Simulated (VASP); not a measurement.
# PbS (Fm-3m) in VASP: further runs, part 2 of 2

VASP 6.6.1. The steps go on from the part before.

**3. Single point, PBE (28.73 Å³/atom)**

This run uses another cell than the first one, of 28.73 Å³/atom.

The input, INCAR:

```
PREC     = Accurate       # precision mode
ENCUT    = 500            # plane-wave cutoff, eV
EDIFF    = 1E-6           # SCF threshold, eV
ISMEAR   = 0              # smearing method
SIGMA    = 0.01           # smearing width, eV
LREAL    = F              # projectors in reciprocal space
LASPH    = T              # aspherical terms in the spheres
NELM     = 120            # most SCF steps
ALGO     = Normal         # electronic algorithm
ISIF     = 2              # what is computed and relaxed
LWAVE    = F              # write WAVECAR
LCHARG   = F              # write CHGCAR
GGA      = PE             # functional
NBANDS   = 17             # bands
GGA_COMPAT= F
```

The input, KPOINTS:

```
regular mesh
0
Gamma
  6 6 6
```

The input, POSCAR:

```
PbS
1.0
    0.0000000000      3.0628603608      3.0628603608
    3.0628603608      0.0000000000      3.0628603608
    3.0628603608      3.0628603608      0.0000000000
Pb S
1 1
Direct
    0.0000000000      0.0000000000      0.0000000000
    0.5000000000      0.5000000000      0.5000000000
```

Potentials or basis: VASP PAW PBE potentials, release 64 (Pb_d, S).

On the command line:

```console
$ cat potpaw_PBE.64/Pb_d/POTCAR potpaw_PBE.64/S/POTCAR > POTCAR
$ mpirun -np 1 vasp_std > vasp.out
```

It took 16 s on 1 thread of Intel Xeon 8259CL, shared host; peak memory 0.17 GiB.

Results (log left out):

| Item | Value |
| --- | --- |
| Free energy | -8.7422 eV |
| Pressure | -2.8 GPa |
| Band gap on the k mesh | 0.67 eV |

Levels at points of the mesh, in eV from the valence-band top:
```csv
k point,band 8,band 9,band 10,band 11,band 12,band 13
"(0.00, 0.00, 0.00)",-1.63,-1.63,-1.63,5.01,5.01,5.01
"(0.50, 0.00, 0.00)",-1.31,-1.31,0.00,0.67,2.23,2.23
"(0.50, 0.50, 0.00)",-4.32,-2.76,-2.76,4.35,5.33,5.40
```

Caveat: spin-orbit coupling is left out, which moves the levels of the heavy elements. A k mesh can miss the band edges.

**4. Single point, r2SCAN (25.06 Å³/atom)**

This run uses another cell than the first one, of 25.06 Å³/atom.

The input, POSCAR:

```
PbS
1.0
    0.0000000000      2.9262546294      2.9262546294
    2.9262546294      0.0000000000      2.9262546294
    2.9262546294      2.9262546294      0.0000000000
Pb S
1 1
Direct
    0.0000000000      0.0000000000      0.0000000000
    0.5000000000      0.5000000000      0.5000000000
```

The input, INCAR.step1:

```
SYSTEM = PbS
PREC = Accurate ; ENCUT = 550
ISMEAR = 0 ; SIGMA = 0.01
LREAL = .False. ; LASPH = .True.
NELM = 120 ; NBANDS = 17
GGA = PE ; ALGO = Normal
EDIFF = 1E-5 ; LWAVE = .True.
LCHARG = .False. ; GGA_COMPAT = .False.
```

The input, INCAR.step2:

```
SYSTEM = PbS
PREC = Accurate ; ENCUT = 550
EDIFF = 1E-6 ; ISMEAR = 0
SIGMA = 0.01 ; LREAL = .False.
LASPH = .True. ; NELM = 120
ALGO = Normal ; ISIF = 2
LWAVE = .False. ; LCHARG = .False.
METAGGA = R2SCAN ; LMIXTAU = .True.
NBANDS = 17 ; ISTART = 1
GGA_COMPAT = .False.
```

The input, KPOINTS:

```
regular mesh
0
Gamma
  6 6 6
  0 0 0
```

On the command line:

```console
$ cat potpaw_PBE.64/Pb_d/POTCAR potpaw_PBE.64/S/POTCAR > POTCAR
$ cp INCAR.step1 INCAR
$ mpirun -np 1 vasp_std > vasp.out
$ cp INCAR.step2 INCAR
$ mpirun -np 1 vasp_std > vasp.out
```

Run time: 50 s. Hardware: 1 thread of Intel Xeon 8259CL, shared host; peak memory 0.19 GiB.

Results (log left out):

| Property | Result |
| --- | --- |
| Free energy | -65.5738 eV |
| Pressure | 4.1 GPa |
| Band gap on the k mesh | 0.46 eV |

Levels at points of the mesh, in eV from the valence-band top:
```tsv
k point	band 7	band 8	band 9	band 10	band 11	band 12	band 13	band 14
(0.00, 0.00, 0.00)	-6.09	-2.62	-2.62	-2.62	5.61	5.61	5.61	6.96
(0.50, 0.00, 0.00)	-9.44	-2.18	-2.18	0.00	0.46	2.02	2.02	9.16
(0.50, 0.50, 0.00)	-7.50	-5.82	-3.97	-3.97	3.90	6.09	6.19	6.19
```

Caveat: the cell stands under pressure; the PAW data sets were made with another functional, which shifts forces and pressure a little; spin-orbit coupling is left out, which moves the levels of the heavy elements.

**5. Single point, r2SCAN (25.86 Å³/atom)**

This run uses another cell than the first one, of 25.86 Å³/atom.

The input, POSCAR:

```
PbS
1.0
    0.0000000000      2.9570595735      2.9570595735
    2.9570595735      0.0000000000      2.9570595735
    2.9570595735      2.9570595735      0.0000000000
Pb S
1 1
Direct
    0.0000000000      0.0000000000      0.0000000000
    0.5000000000      0.5000000000      0.5000000000
```

The input, INCAR.step1:

```
  ALGO = Normal
  EDIFF = 1E-5
  ENCUT = 550
  GGA = PE
  GGA_COMPAT = F
  ISMEAR = 0
  LASPH = T
  LCHARG = F
  LREAL = F
  LWAVE = T
  NBANDS = 17
  NELM = 120
  PREC = Accurate
  SIGMA = 0.01
```

The input, INCAR.step2:

```
  ALGO = Normal
  EDIFF = 1E-6
  ENCUT = 550
  GGA_COMPAT = F
  ISIF = 2
  ISMEAR = 0
  ISTART = 1
  LASPH = T
  LCHARG = T
  LELF = T
  LMIXTAU = T
  LREAL = F
  LVHAR = T
  LWAVE = F
  METAGGA = R2SCAN
  NBANDS = 17
  NELM = 120
  PREC = Accurate
  SIGMA = 0.01
```

The input, KPOINTS:

```
k-points
0
Gamma
  6 6 6
```

On the command line:

```console
$ cat potpaw_PBE.64/Pb_d/POTCAR potpaw_PBE.64/S/POTCAR > POTCAR
$ cp INCAR.step1 INCAR
$ mpirun -np 1 vasp_std > vasp.out
$ cp INCAR.step2 INCAR
$ mpirun -np 1 vasp_std > vasp.out
```

Wall time 43 s (1 thread of Intel Xeon 8259CL, shared host); peak memory 0.19 GiB.

Results (log left out):

```
Free energy            : -65.6037 eV
Pressure               : 1.9 GPa
Band gap on the k mesh : 0.59 eV
```

Levels at points of the mesh, in eV from the valence-band top:
```
           k point  band 8  band 9  band 10  band 11  band 12  band 13
(0.00, 0.00, 0.00)   -2.40   -2.40    -2.40     5.57     5.57     5.57
(0.50, 0.00, 0.00)   -1.99   -1.99     0.00     0.59     2.14     2.14
(0.50, 0.50, 0.00)   -5.49   -3.70    -3.70     4.09     6.02     6.11
```

Caveat: the PAW data sets were made with another functional, which shifts forces and pressure a little; spin-orbit coupling is left out, which moves the levels of the heavy elements. A k mesh can miss the band edges.

**6. Single point, r2SCAN**

This run uses another cell than the first one, of 26.66 Å³/atom.

The input, POSCAR:

```
PbS
1.0
    0.0000000000      2.9872357349      2.9872357349
    2.9872357349      0.0000000000      2.9872357349
    2.9872357349      2.9872357349      0.0000000000
Pb S
1 1
Direct
    0.0000000000      0.0000000000      0.0000000000
    0.5000000000      0.5000000000      0.5000000000
```

The input, INCAR.step1:

```
ALGO     = Normal         # electronic algorithm
EDIFF    = 1E-5           # SCF threshold, eV
ENCUT    = 550            # plane-wave cutoff, eV
GGA      = PE             # functional
GGA_COMPAT= F            
ISMEAR   = 0              # smearing method
LASPH    = T              # aspherical terms in the spheres
LCHARG   = F              # write CHGCAR
LREAL    = F              # projectors in reciprocal space
LWAVE    = T              # write WAVECAR
NBANDS   = 17             # bands
NELM     = 120            # most SCF steps
PREC     = Accurate       # precision mode
SIGMA    = 0.01           # smearing width, eV
```

The input, INCAR.step2:

```
ALGO     = Normal         # electronic algorithm
EDIFF    = 1E-6           # SCF threshold, eV
ENCUT    = 550            # plane-wave cutoff, eV
GGA_COMPAT= F            
ISIF     = 2              # what is computed and relaxed
ISMEAR   = 0              # smearing method
ISTART   = 1            
LASPH    = T              # aspherical terms in the spheres
LCHARG   = F              # write CHGCAR
LMIXTAU  = T            
LREAL    = F              # projectors in reciprocal space
LWAVE    = F              # write WAVECAR
METAGGA  = R2SCAN         # meta-GGA
NBANDS   = 17             # bands
NELM     = 120            # most SCF steps
PREC     = Accurate       # precision mode
SIGMA    = 0.01           # smearing width, eV
```

KPOINTS is that of step 5.

Potentials or basis: VASP PAW PBE potentials, release 64 (Pb_d, S).

On the command line:

```console
$ cat potpaw_PBE.64/Pb_d/POTCAR potpaw_PBE.64/S/POTCAR > POTCAR
$ cp INCAR.step1 INCAR
$ mpirun -np 1 vasp_std > vasp.out
$ cp INCAR.step2 INCAR
$ mpirun -np 1 vasp_std > vasp.out
```

Wall time 43 s (1 thread of Intel Xeon 8259CL, shared host); peak memory 0.19 GiB.

The run converged. Its results:

```yaml
Free_energy: -65.6132 eV
Pressure: 0.0 GPa
Band_gap_on_the_k_mesh: 0.70 eV
```

Levels at points of the mesh, in eV from the valence-band top:
```
           k point  band 7  band 8  band 9  band 10  band 11  band 12  band 13  band 14
(0.00, 0.00, 0.00)   -6.13   -2.20   -2.20    -2.20     5.51     5.51     5.51     7.21
(0.50, 0.00, 0.00)   -8.96   -1.81   -1.81     0.00     0.70     2.25     2.25     9.16
(0.50, 0.50, 0.00)   -7.31   -5.17   -3.45    -3.45     4.26     5.95     6.02     6.02
```

Caveat: the PAW data sets were made with another functional, which shifts forces and pressure a little; spin-orbit coupling is left out, which moves the levels of the heavy elements.

**7. Overview**

| level | cell | cutoff (eV) | gap on the mesh (eV) | pressure (GPa) |
| --- | --- | --- | --- | --- |
| PBE | a = 4.290 Å, angles 60.0°, 2 atoms | 500 | 0.59 | -1.5 |
| PBE | a = 4.332 Å, angles 60.0°, 2 atoms | 500 | 0.67 | -2.8 |
| r2SCAN | a = 4.138 Å, angles 60.0°, 2 atoms | 550 | 0.46 | 4.1 |
| r2SCAN | a = 4.182 Å, angles 60.0°, 2 atoms | 550 | 0.59 | 1.9 |
| r2SCAN | a = 4.225 Å, angles 60.0°, 2 atoms | 550 | 0.70 | 0.0 |

Alike in all rows: task single point; potentials or basis VASP PAW PBE potentials, release 64 (Pb_d, S); no spin polarisation; k mesh 6 × 6 × 6; smearing gaussian 0.01 eV.

Caveats: spin-orbit coupling is left out, which moves the levels of the heavy elements; the PAW data sets were made with another functional, which shifts forces and pressure a little (at least some runs); the cell stands under pressure (at least some runs).

Absolute energies hang on the potentials; compare differences alone.
